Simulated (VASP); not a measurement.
# KBr (Imm2) in VASP: a series of runs, part 2 of 2

VASP 6.6.1.

## 3. Single point, PBE (atom 1 (K) moved by (-0.150, -0.150) A along y and z)

INCAR

```
SYSTEM = KBr
  PREC = Accurate
  ENCUT = 520
  EDIFF = 1E-6
  ISMEAR = 0
  SIGMA = 0.05
  LREAL = .FALSE.
  LASPH = .TRUE.
  NELM = 80
  ALGO = Normal
  ISIF = 2
  LWAVE = .FALSE.
  LCHARG = .FALSE.
  GGA = PE
  NBANDS = 15
```

KPOINTS

```
regular mesh
0
G
  6 6 6
  0 0 0
```

POSCAR

```
KBr
1.0
    0.0000000000      3.2925000000      3.2925000000
    3.2925000000      0.0000000000      3.2925000000
    3.2925000000      3.2925000000      0.0000000000
K Br
1 1
Direct
   -0.0455580866      0.0000000000      0.0000000000
    0.5000000000      0.5000000000      0.5000000000
```

Potentials or basis: VASP PAW PBE potentials, release 64 (K_sv, Br).

Command:

```
> cat potpaw_PBE.64/K_sv/POTCAR potpaw_PBE.64/Br/POTCAR > POTCAR
> mpirun -np 1 vasp_std > vasp.out
```

OUTCAR:

```text
SYSTEM = KBr
   PREC = Accurate
   ENCUT = 520
   EDIFF = 1E-6
   ISMEAR = 0
   LREAL = .FALSE.
   LASPH = .TRUE.
   NELM = 80
   ISIF = 2
   GGA = PE

 ion  position               nearest neighbor table
   1  0.954  0.000  0.000-   2 3.15   2 3.15   2 3.30   2 3.30
   2  0.500  0.500  0.500-   1 3.15   1 3.15   1 3.30   1 3.30

  LATTYP: Found a face centered cubic cell.
 ALAT       =     6.5850000000

  Lattice vectors:

 A1 = (   0.0000000000,   3.2925000000,   3.2925000000)
 A2 = (   3.2925000000,   0.0000000000,   3.2925000000)
 A3 = (   3.2925000000,   3.2925000000,   0.0000000000)

Analysis of symmetry for initial positions (statically):
=====================================================================
 Subroutine PRICEL returns:
 Original cell was already a primitive cell.

 Routine SETGRP: Setting up the symmetry group for a
 face centered cubic supercell.

 Subroutine GETGRP returns: Found  4 space group operations
 (whereof  4 operations were pure point group operations)
 out of a pool of 48 trial point group operations.

The static configuration has the point symmetry C_2v.

Analysis of symmetry for dynamics (positions and initial velocities):
=====================================================================
 Subroutine PRICEL returns:
 Original cell was already a primitive cell.

 Routine SETGRP: Setting up the symmetry group for a
 face centered cubic supercell.

 Subroutine GETGRP returns: Found  4 space group operations
 (whereof  4 operations were pure point group operations)
 out of a pool of 48 trial point group operations.

The dynamic configuration has the point symmetry C_2v.

 Subroutine INISYM returns: Found  4 space group operations
 (whereof  4 operations are pure point group operations),
 and found     1 'primitive' translations

----------------------------------------------------------------------------------------

[... 116 lines left out ...]
   LORBIT       =      0    0 simple, 1 ext, 2 COOP (PROOUT), +10 PAW based schemes
   GGA     = PE    functional components
   LHFCALC =     F    Hartree Fock is set to
   AEXX    =    0.0000 exact exchange contribution
   IVDW    =     0    specifies the selected vdW correction
   LEPSILON=     F    determine dielectric tensor
   LRPA    =     F    only Hartree local field effects (RPA)
 non-spin polarized calculation
 Gauss-broadening in eV      SIGMA  =   0.05
  energy-cutoff  :      520.00
  volume of cell :       71.39
 maximum number of plane-waves:      1948
 NGX is ok and might be reduce to    36

 number of electron      15.9999998 magnetization

 Free energy of the ion-electron system (eV)
  ---------------------------------------------------
  ext. energy  EPLUGINS =         0.00000000
  ---------------------------------------------------
  free energy    TOTEN  =        -6.18321582 eV

  energy without entropy =       -6.18321582  energy(sigma->0) =       -6.18321582

 E-fermi :  -1.3869     XC(G=0):  -7.3919

 val. band max:       -1.7263177563   @ k =   0.0000   0.0000   0.0000
 cond. band min:       2.7373005258   @ k =   0.0000   0.0000   0.0000
 fundamental gap:      4.4636182821
 Fermi energy:        -1.3869048538

 k-point     1 :       0.0000    0.0000    0.0000
  band No.  band energies     occupation
      1     -29.4681      2.00000
      2     -14.0311      2.00000
      3     -12.9504      2.00000
      4     -12.9465      2.00000
      5     -12.9369      2.00000
      6      -1.7321      2.00000
      7      -1.7288      2.00000
      8      -1.7263      2.00000
      9       2.7373      0.00000
     10       5.8841      0.00000
     11       5.9343      0.00000
     12       5.9684      0.00000
     13       6.7553      0.00000
     14       6.7942      0.00000
[... 401 lines left out ...]
      2     -14.1199      2.00000
      3     -12.9661      2.00000
      4     -12.9504      2.00000
      5     -12.8034      2.00000
      6      -2.4243      2.00000
      7      -1.9403      2.00000
      8      -1.9230      2.00000
      9       4.1926      0.00000
     10       5.6022      0.00000
     11       6.5044      0.00000
     12       7.0518      0.00000
     13       7.4507      0.00000
     14       7.9215      0.00000
     15      10.0956      0.00000

 [... further k-points ...]
[... 5 lines left out ...]
  --------------------------------------------------------------------------------------
  -------------------------------------------------------------------------------------
  Total        0.3582912      0.5767141      0.5767141      0.0000000     -0.0563216      0.0000000
  in kB        8.0415431     12.9438604     12.9438604      0.0000000     -1.2640906      0.0000000
  external PRESSURE =      11.3097546 kB  Pullay stress =       0.0000000 kB

 VOLUME and BASIS-vectors are now :
 -----------------------------------------------------------------------------
  energy-cutoff  :      520.00
  volume of cell :       71.39
      direct lattice vectors                 reciprocal lattice vectors
     0.000000000  3.292500000  3.292500000    -0.151860289  0.151860289  0.151860289
     3.292500000  0.000000000  3.292500000     0.151860289 -0.151860289  0.151860289
     3.292500000  3.292500000  0.000000000     0.151860289  0.151860289 -0.151860289

 POSITION                                       TOTAL-FORCE (eV/Angst)
 -----------------------------------------------------------------------------------
      0.00000      3.14250      3.14250         0.000000      0.198677      0.198677
      3.29250      3.29250      3.29250        -0.000000     -0.198677     -0.198677
 -----------------------------------------------------------------------------------
    total drift:                                0.000000      0.000090      0.000090

  FREE ENERGIE OF THE ION-ELECTRON SYSTEM (eV)
  ---------------------------------------------------
  free  energy   TOTEN  =        -6.1832158155 eV

  energy  without entropy=       -6.1832158155  energy(sigma->0) =       -6.18321582
```

OSZICAR:

```text
N       E                     dE             d eps       ncg     rms          rms(c)
DAV:   1     0.922652854167E+02    0.92265E+02   -0.66483E+03  1380   0.911E+02
DAV:   2     0.893224432616E-01   -0.92176E+02   -0.86399E+02  1752   0.228E+02
DAV:   3    -0.608133559043E+01   -0.61707E+01   -0.61386E+01  2102   0.492E+01
DAV:   4    -0.635564763306E+01   -0.27431E+00   -0.27427E+00  1917   0.849E+00
DAV:   5    -0.635833923692E+01   -0.26916E-02   -0.26916E-02  2029   0.927E-01    0.326E+00
DAV:   6    -0.618444294722E+01    0.17390E+00   -0.22201E-01  1751   0.229E+00    0.237E+00
DAV:   7    -0.617317669621E+01    0.11266E-01   -0.11093E-01  1912   0.180E+00    0.106E+00
DAV:   8    -0.618214688715E+01   -0.89702E-02   -0.12191E-02  1518   0.815E-01    0.124E-01
DAV:   9    -0.618286426445E+01   -0.71738E-03   -0.73248E-04  1954   0.167E-01    0.775E-02
DAV:  10    -0.618319485537E+01   -0.33059E-03   -0.33233E-04  1492   0.105E-01    0.124E-02
DAV:  11    -0.618321395303E+01   -0.19098E-04   -0.28182E-05  1861   0.321E-02    0.626E-03
DAV:  12    -0.618321560306E+01   -0.16500E-05   -0.23072E-06  1582   0.105E-02    0.258E-03
DAV:  13    -0.618321581551E+01   -0.21245E-06   -0.52642E-07  1439   0.437E-03
   1 F= -.61832158E+01 E0= -.61832158E+01  d E =-.218053E-23
```

Run time: 83 s. Hardware: 1 thread of Intel Xeon Platinum 8375C at 2.90GHz (Ice Lake), shared host; peak memory 0.22 GiB.

What came out:

```yaml
Free_energy: -6.1832 eV
Pressure: 1.1 GPa
Largest_force: 0.281 eV/Å
Band_gap_on_the_k_mesh: 4.46 eV
```

Forces on the atoms (eV/Å):
```
K    0.000  0.199  0.199
Br   0.000 -0.199 -0.199
```

Levels at points of the mesh, in eV from the valence-band top:
```tsv
k point	band 6	band 7	band 8	band 9	band 10	band 11
(0.00, 0.00, 0.00)	-0.01	0.00	0.00	4.46	7.61	7.66
(0.50, 0.00, 0.00)	-1.18	-0.33	-0.33	6.61	8.28	9.61
(0.00, 0.50, 0.00)	-1.18	-0.32	-0.31	6.59	8.20	9.60
(0.50, 0.50, 0.00)	-0.80	-0.29	-0.28	5.90	7.22	9.14
(0.00, 0.50, 0.50)	-0.81	-0.29	-0.28	5.92	7.21	9.41
```

Caveat: the cell differs from its parent crystal (atom 1 (K) moved by (-0.150, -0.150) A along y and z).
